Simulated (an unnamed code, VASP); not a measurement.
CsCl: VASP beside the unnamed code

The input INCAR:

```
  PREC = Accurate
  ENCUT = 500
  EDIFF = 1E-6
  ISMEAR = 0
  SIGMA = 0.05
  LREAL = F
  LASPH = T
  NELM = 120
  ALGO = Normal
  ISIF = 2
  LWAVE = F
  LCHARG = T
  GGA = PE
  LELF = T
  LVHAR = T
  NBANDS = 15
  GGA_COMPAT = F
```

KPOINTS

```
Automatic mesh
0
Gamma
  6 6 6
```

POSCAR

```
CsCl
1.0
    3.9168500000      0.0000000000      0.0000000000
    0.0000000000      3.9168500000      0.0000000000
    0.0000000000      0.0000000000      4.0199250000
Cs Cl
1 1
Direct
    0.0000000000      0.0000000000      0.0000000000
    0.5000000000      0.5000000000      0.5000000000
```

Input for the unnamed code:

```yaml
crystal:
  lattice:
    - [3.91685, 0.0, 0.0]
    - [0.0, 3.91685, 0.0]
    - [0.0, 0.0, 4.019925]
  atoms:
    - { symbol: Cs, position: [0.0, 0.0, 0.0] }
    - { symbol: Cl, position: [0.5, 0.5, 0.5] }
basis:
  ecutwfc: 420
kpoints:
  mp_grid: { grid: [6, 6, 6] }
hamiltonian:
  xc: pbe
scf:
  occupations: { method: gaussian, width: 0.05 }
output:
  forces: true
  stress: true
  eigenvalues: true
  write_density: true
  write_potential: true
  elf: true
  volumetric_format: npy
```

Change from the starting cell: strain -0.050 along x and y, -0.025 along z, atoms carried along.

Alike in both runs: task single point; functional PBE; k mesh 6 × 6 × 6; occupations gaussian, width 0.05 eV; no spin polarisation.

```csv
,VASP,unnamed code
version,VASP 6.6.1,unnamed code
potentials or method,"VASP PAW PBE potentials, release 64 (Cs_sv, Cl), cutoff 500 eV","scalar-relativistic, plane waves, PAW"
valence electrons in the cell,16,16
```

|  | VASP | unnamed code | unnamed code less VASP |
| --- | --- | --- | --- |
| gap on the k mesh at the Fermi level (eV) | 5.15 | 5.17 | +0.013 |
| least direct gap on the mesh (eV) | 5.15 | 5.17 | +0.013 |
| pressure (GPa) | 4.4 | 4.4 | -0.08 |
| traceless stress, the component that is largest in VASP (GPa) | -0.54 | -0.54 | +0.001 |

Neither program's run includes spin-orbit coupling.

Time and hardware:

|  | VASP | unnamed code |
| --- | --- | --- |
| wall time | not given | 2.7 s |
| run on | 1 core | 1 thread |
| processor | Intel Xeon 8259CL | Arm Neoverse V1 |
| launch command | `mpirun -np 1 vasp_std > vasp.out` | `dft run input.yaml --threads 1 --pin off --max-ram 2560MiB --backend cpu --events-out ev --progress --plain --runs-dir out` |

Each time is that of a single run on a shared host, so it is rough. A run may also have computed things that aren't shown. The unnamed code was a development build.
